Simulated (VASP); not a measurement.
Input of a VASP 6.6.1 run:

INCAR

```
  PREC = Accurate
  ENCUT = 400
  EDIFF = 1E-6
  ISMEAR = 0
  SIGMA = 0.1
  LREAL = False
  LASPH = True
  NELM = 120
  ALGO = Normal
  ISIF = 2
  LWAVE = False
  LCHARG = False
  GGA = PE
  NBANDS = 26
  GGA_COMPAT = False
```

KPOINTS

```
Automatic mesh
0
Gamma
  4 4 3
```

Contents of POSCAR:

```
Ag2BrCl
1.0
   -2.7962330000      0.0576160000      2.8395240000
    2.7960830000     -0.0119790000      2.8393740000
   -0.0695950000      5.8351230000      0.0456370000
Cl Br Ag
1 1 2
Direct
    0.0218630127     -0.0005203909      0.5176071022
    0.5042821805      0.5314392884      0.0384062837
    0.9824821736      0.0235458815      0.0119141213
    0.4955434977      0.5107221065      0.5093515091
```

Potentials or basis: VASP PAW PBE potentials, release 64 (Cl, Br, Ag).

Command:

```sh
$ cat potpaw_PBE.64/Cl/POTCAR potpaw_PBE.64/Br/POTCAR potpaw_PBE.64/Ag/POTCAR > POTCAR
$ mpirun -np 1 vasp_std > vasp.out
```

Question: Predict the band gap on the k mesh.

Answer: 0.53 eV.

Question: Predict the largest force.

Answer: 0.377 eV/Å.

Forces in eV/Å, atoms in the order of the input:
```
Cl   0.182  0.166 -0.006
Br   0.020 -0.343 -0.155
Ag  -0.085 -0.048  0.148
Ag  -0.117  0.225  0.013
```

Caveat: semilocal functionals underestimate gaps, and a narrow one can read as zero. A k mesh can miss the band edges.

The PBE single point behind this (4 atoms in its input) needed 78 s on one MPI rank of Intel Xeon 8259CL. The host was shared with other jobs, which can slow a run.
